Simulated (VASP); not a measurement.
# Ti2SeS (P-6m2) in VASP: notebook

Ti2SeS is run at these levels: PBE; tasks: single point.

Program: VASP 6.6.1. These are calculated values, not measurements. Logs are shortened: lines on timing, memory, paths and dates and some standing lists are left out, and cuts for length are marked.

## (1) The cell of the first run

It takes space group P-6m2 (No. 187, hexagonal). Conventional cell: a = 3.381 Å, b = 3.381 Å, c = 6.668 Å, α = 90.00°, β = 90.00°, γ = 120.00°. Within 3.5 Å of Ti (site symmetry 3m) lie 3 S at 2.52 Å and 3 Se at 2.62 Å and 8 Ti at 3.17 to 3.50 Å. Within 3.5 Å of Se (site symmetry -6m2) lie 6 Ti at 2.62 Å and 2 S at 3.33 Å and 6 Se at 3.38 Å. Within 3.4 Å of S (site symmetry -6m2) lie 6 Ti at 2.52 Å and 2 Se at 3.33 Å and 6 S at 3.38 Å.

## (2) Single point, PBE (16.51 Å³/atom)

INCAR

```
SYSTEM = Ti2SeS
PREC = Accurate ; ENCUT = 500
EDIFF = 1E-6 ; ISMEAR = 0
SIGMA = 0.1 ; LREAL = .FALSE.
LASPH = .TRUE. ; NELM = 120
ALGO = Normal ; ISIF = 2
LWAVE = .FALSE. ; LCHARG = .FALSE.
GGA = PE ; NBANDS = 26
GGA_COMPAT = .FALSE.
```

KPOINTS

```
regular mesh
0
G
  12 12 6
  0 0 0
```

POSCAR

```
Ti2SeS
1.0
    3.3813675943      0.0000000000      0.0000000000
   -1.6906837971      2.9283502362      0.0000000000
    0.0000000000      0.0000000000      6.6684934860
Ti Se S
2 1 1
Direct
    0.0000000000      0.0000000000      0.2379074483
    0.0000000000      0.0000000000      0.7620925517
    0.3333333333      0.6666666667      0.5000000000
    0.3333333333      0.6666666667      0.0000000000
```

Potentials or basis: VASP PAW PBE potentials, release 64 (Ti_sv, Se, S).

On the command line:

```console
$ cat potpaw_PBE.64/Ti_sv/POTCAR potpaw_PBE.64/Se/POTCAR potpaw_PBE.64/S/POTCAR > POTCAR
$ mpirun -np 1 vasp_std > vasp.out
```

OUTCAR:

```text
SYSTEM = Ti2SeS
   PREC = Accurate
   ENCUT = 500
   EDIFF = 1E-6
   ISMEAR = 0
   LREAL = .FALSE.
   LASPH = .TRUE.
   NELM = 120
   ISIF = 2
   GGA = PE

 ion  position               nearest neighbor table
   1  0.000  0.000  0.238-   4 2.52   4 2.52   4 2.52   3 2.62   3 2.62   3 2.62
   2  0.000  0.000  0.762-   4 2.52   4 2.52   4 2.52   3 2.62   3 2.62   3 2.62
   3  0.333  0.667  0.500-   1 2.62   2 2.62   1 2.62   2 2.62   1 2.62   2 2.62
   4  0.333  0.667  0.000-   1 2.52   2 2.52   1 2.52   2 2.52   1 2.52   2 2.52

  LATTYP: Found a hexagonal cell.
 ALAT       =     3.3813675943
 C/A-ratio  =     1.9721291164

  Lattice vectors:

 A1 = (   3.3813675943,   0.0000000000,   0.0000000000)
 A2 = (  -1.6906837971,   2.9283502362,   0.0000000000)
 A3 = (   0.0000000000,   0.0000000000,   6.6684934860)

Analysis of symmetry for initial positions (statically):
=====================================================================
 Subroutine PRICEL returns:
 Original cell was already a primitive cell.

 Routine SETGRP: Setting up the symmetry group for a
 hexagonal supercell.

 Subroutine GETGRP returns: Found 12 space group operations
 (whereof 12 operations were pure point group operations)
 out of a pool of 24 trial point group operations.

The static configuration has the point symmetry D_3h.

Analysis of symmetry for dynamics (positions and initial velocities):
=====================================================================
 Subroutine PRICEL returns:
 Original cell was already a primitive cell.

 Routine SETGRP: Setting up the symmetry group for a
 hexagonal supercell.

 Subroutine GETGRP returns: Found 12 space group operations
 (whereof 12 operations were pure point group operations)
 out of a pool of 24 trial point group operations.

The dynamic configuration has the point symmetry D_3h.

 Subroutine INISYM returns: Found 12 space group operations
 (whereof 12 operations are pure point group operations),
 and found     1 'primitive' translations

----------------------------------------------------------------------------------------

                                     Primitive cell

  volume of cell :      66.0303

  direct lattice vectors                    reciprocal lattice vectors
     3.381367594  0.000000000  0.000000000     0.295738328  0.170744603  0.000000000
    -1.690683797  2.928350236  0.000000000     0.000000000  0.341489207  0.000000000
     0.000000000  0.000000000  6.668493486     0.000000000  0.000000000  0.149958908

  length of vectors
     3.381367594  3.381367594  6.668493486     0.341489207  0.341489207  0.149958908

  position of ions in fractional coordinates (direct lattice)
[... 88 lines left out ...]
   NFREE  =      0    steps in history (QN), initial steepest desc. (CG)
   ISIF   =      2    stress and relaxation
   ISYM   =      2    0-nonsym 1-usesym 2-fastsym
   POTIM  = 0.5000    time-step for ionic-motion
   TEBEG  =    0.0;   TEEND  =   0.0 temperature during run
   PSTRESS=    0.0 pullay stress
   NELECT =      36.0000    total number of electrons
   NUPDOWN=      -1.0000    fix difference up-down
   EMIN   =  10.00;   EMAX   =-10.00  energy-range for DOS
   EFERMI =   0.00;   METHOD = LEGACY
   ISMEAR =     0;   SIGMA  =   0.10  broadening in eV -4-tet -1-fermi 0-gaus
   EFERMI_NEDOS =   21; number of points for ismear=-14 and -15
   IALGO  =     38    algorithm
   IMIX   =      4    mixing-type and parameters
     AMIX     =   0.40;   BMIX     =  1.00
     AMIX_MAG =   1.60;   BMIX_MAG =  1.00
  volume/ion in A,a.u.               =      16.51       111.40
  Fermi-wavevector in a.u.,A,eV,Ry     =   1.337400  2.527319 24.335904  1.788638
  Thomas-Fermi vector in A             =   2.465952
   LORBIT       =      0    0 simple, 1 ext, 2 COOP (PROOUT), +10 PAW based schemes
   GGA     = PE    functional components
   LHFCALC =     F    Hartree Fock is set to
   AEXX    =    0.0000 exact exchange contribution
   IVDW    =     0    specifies the selected vdW correction
   LEPSILON=     F    determine dielectric tensor
   LRPA    =     F    only Hartree local field effects (RPA)
 non-spin polarized calculation
 Gauss-broadening in eV      SIGMA  =   0.10
  energy-cutoff  :      500.00
  volume of cell :       66.03
 maximum number of plane-waves:      1710
 NGX is ok and might be reduce to    28

 number of electron      35.9999994 magnetization

 Free energy of the ion-electron system (eV)
  ---------------------------------------------------
  ext. energy  EPLUGINS =         0.00000000
  ---------------------------------------------------
  free energy    TOTEN  =       -28.47379778 eV

  energy without entropy =      -28.46963031  energy(sigma->0) =      -28.47171405

 E-fermi :   8.7795     XC(G=0): -11.3769

 val. band max:        8.7733609587   @ k =   0.3333   0.3333   0.1667
 cond. band min:       8.7869681713   @ k =   0.0833  -0.0000   0.1667
 fundamental gap:      0.0136072126
 Fermi energy:         8.7794650384

 k-point     1 :       0.0000    0.0000    0.0000
  band No.  band energies     occupation
      1     -48.6264      2.00000
      2     -48.6159      2.00000
      3     -25.0892      2.00000
      4     -24.9495      2.00000
      5     -24.7931      2.00000
      6     -24.7931      2.00000
[... 685 lines left out ...]
     25      11.1881      0.00000
     26      12.1095      0.00000

 [... further k-points ...]

------------------------ aborting loop because EDIFF is reached ----------------------------------------

  FORCE on cell =-STRESS in cart. coord.  units (eV):
  Direction    XX          YY          ZZ          XY          YZ          ZX
  --------------------------------------------------------------------------------------
  -------------------------------------------------------------------------------------
  Total       -1.3957206     -1.3957206     -1.3780638     -0.0000000      0.0000000      0.0000000
  in kB      -33.8661576    -33.8661576    -33.4377284     -0.0000000      0.0000000      0.0000000
  external PRESSURE =     -33.7233478 kB  Pullay stress =       0.0000000 kB

 VOLUME and BASIS-vectors are now :
 -----------------------------------------------------------------------------
  energy-cutoff  :      500.00
  volume of cell :       66.03
      direct lattice vectors                 reciprocal lattice vectors
     3.381367594  0.000000000  0.000000000     0.295738328  0.170744603  0.000000000
    -1.690683797  2.928350236  0.000000000     0.000000000  0.341489207  0.000000000
     0.000000000  0.000000000  6.668493486     0.000000000  0.000000000  0.149958908

 POSITION                                       TOTAL-FORCE (eV/Angst)
 -----------------------------------------------------------------------------------
      0.00000      0.00000      1.58648         0.000000     -0.000000     -0.002762
      0.00000      0.00000      5.08201         0.000000     -0.000000      0.002762
     -0.00000      1.95223      3.33425        -0.000000      0.000000      0.000000
     -0.00000      1.95223      0.00000         0.000000     -0.000000      0.000000
 -----------------------------------------------------------------------------------
    total drift:                               -0.000000      0.000000     -0.000000

  FREE ENERGIE OF THE ION-ELECTRON SYSTEM (eV)
  ---------------------------------------------------
  free  energy   TOTEN  =       -28.4737977814 eV

  energy  without entropy=      -28.4696303087  energy(sigma->0) =      -28.47171405
```

OSZICAR:

```text
N       E                     dE             d eps       ncg     rms          rms(c)
DAV:   1     0.408262346074E+03    0.40826E+03   -0.17544E+04  3952   0.151E+03
DAV:   2     0.194434889729E+02   -0.38882E+03   -0.37808E+03  4014   0.448E+02
DAV:   3    -0.279399968378E+02   -0.47383E+02   -0.46584E+02  6292   0.137E+02
DAV:   4    -0.317925544744E+02   -0.38526E+01   -0.38388E+01  5804   0.347E+01
DAV:   5    -0.319853355853E+02   -0.19278E+00   -0.19274E+00  5636   0.639E+00    0.156E+01
DAV:   6    -0.285676990336E+02    0.34176E+01   -0.19657E+01  5340   0.372E+01    0.536E+00
DAV:   7    -0.284910064423E+02    0.76693E-01   -0.16975E+00  5030   0.113E+01    0.378E+00
DAV:   8    -0.284799461486E+02    0.11060E-01   -0.24603E-01  4894   0.366E+00    0.102E+00
DAV:   9    -0.284730142257E+02    0.69319E-02   -0.45135E-02  5174   0.193E+00    0.309E-01
DAV:  10    -0.284739698672E+02   -0.95564E-03   -0.38636E-03  5208   0.467E-01    0.251E-01
DAV:  11    -0.284738015339E+02    0.16833E-03   -0.10175E-03  5414   0.227E-01    0.235E-02
DAV:  12    -0.284738023325E+02   -0.79851E-06   -0.56411E-05  5038   0.523E-02    0.140E-02
DAV:  13    -0.284737993032E+02    0.30293E-05   -0.49781E-06  4338   0.181E-02    0.145E-02
DAV:  14    -0.284737982693E+02    0.10338E-05   -0.57460E-07  2206   0.622E-03    0.625E-03
DAV:  15    -0.284737977814E+02    0.48790E-06   -0.64367E-07  2108   0.576E-03
   1 F= -.28473798E+02 E0= -.28471714E+02  d E =-.416747E-02
```

stdout:

```text
POSCAR found type information on POSCAR TiSeS
 POSCAR found :  3 types and       4 ions
 scaLAPACK will be used
 LDA part: xc-table for (Slater+PW92), standard interpolation
 POSCAR, INCAR and KPOINTS ok, starting setup
 FFT: planning ... GRIDC
 FFT: planning ... GRID_SOFT
 FFT: planning ... GRID
 WAVECAR not read
 entering main loop
```

Wall time 2.9 min (1 thread of Intel Xeon 8481C, shared host); peak memory 0.27 GiB.

What came out:

```yaml
Free_energy: -28.4738 eV
Pressure: -3.4 GPa
Band_gap_on_the_k_mesh: zero (bands 18 and 19 overlap by 0.18 eV)
```

Forces in eV/Å, atoms in the order of the input:
```
Ti   0.000  0.000 -0.003
Ti   0.000  0.000  0.003
Se   0.000  0.000  0.000
S    0.000  0.000  0.000
```

Caveat: the cell stands under tension.

## (3) Single point, PBE, collinear spin

This run uses another cell than the first one, of 16.04 Å³/atom.

INCAR

```
ALGO = Normal
EDIFF = 1E-6
ENCUT = 500
GGA = PE
GGA_COMPAT = False
ISIF = 2
ISMEAR = 0
ISPIN = 2
LASPH = True
LCHARG = True
LELF = True
LMAXMIX = 4
LORBIT = 11
LREAL = False
LVHAR = True
LWAVE = False
MAGMOM = 1 1 0 0
NBANDS = 30
NELM = 200
PREC = Accurate
SIGMA = 0.15
```

KPOINTS

```
k-points
0
Gamma
  5 5 2
```

POSCAR

```
Ti2SeS
1.0
    3.3446879247      0.0000000000      0.0000000000
   -1.6723439624      2.8965847105      0.0000000000
    0.0000000000      0.0000000000      6.6240286856
Ti Se S
2 1 1
Direct
    0.0000000000      0.0000000000      0.2379228806
    0.0000000000      0.0000000000      0.7620771194
    0.3333333333      0.6666666667      0.5000000000
    0.3333333333      0.6666666667      0.0000000000
```

Potentials or basis: VASP PAW PBE potentials, release 64 (Ti_sv, Se, S).

On the command line:

```console
$ cat potpaw_PBE.64/Ti_sv/POTCAR potpaw_PBE.64/Se/POTCAR potpaw_PBE.64/S/POTCAR > POTCAR
$ mpirun -np 1 vasp_std > vasp.out
```

Wall time 37 s (1 thread of Intel Xeon 8481C, shared host); peak memory 0.2 GiB.

Results (log left out):

```
Free energy                                           : -28.4608 eV
Pressure                                              : 0.2 GPa
Largest force                                         : 0.033 eV/Å
Band gap on the k mesh                                : zero (filled and empty bands overlap)
Net moment                                            : 0.00 μB per cell
Valence electrons inside the program's atomic spheres : Ti 10.25; Se 3.98; S 3.76
```

Forces in eV/Å, atoms in the order of the input:
```
Ti   0.000  0.000 -0.033
Ti   0.000  0.000  0.033
Se   0.000  0.000  0.000
S    0.000  0.000  0.000
```

Levels at points of the mesh, in eV from the Fermi level:
Spin up:
```tsv
k point	band 16	band 17	band 18	band 19	band 20	band 21
(0.00, 0.00, 0.00)	-2.08	-2.04	-0.08	-0.08	1.13	1.13
(0.00, 0.00, 0.50)	-2.10	-0.28	0.10	0.10	0.21	0.21
```
Spin down:
```csv
k point,band 15,band 16,band 17,band 18,band 19,band 20,band 21,band 22
"(0.00, 0.00, 0.00)",-2.08,-2.08,-2.04,-0.08,-0.08,1.13,1.13,1.49
"(0.00, 0.00, 0.50)",-2.10,-2.10,-0.28,0.10,0.10,0.21,0.21,0.47
```

Caveat: the k points lie up to 0.47 Å⁻¹ apart.

The gap in the log of VASP goes by the Fermi energy; the results here count the filled bands.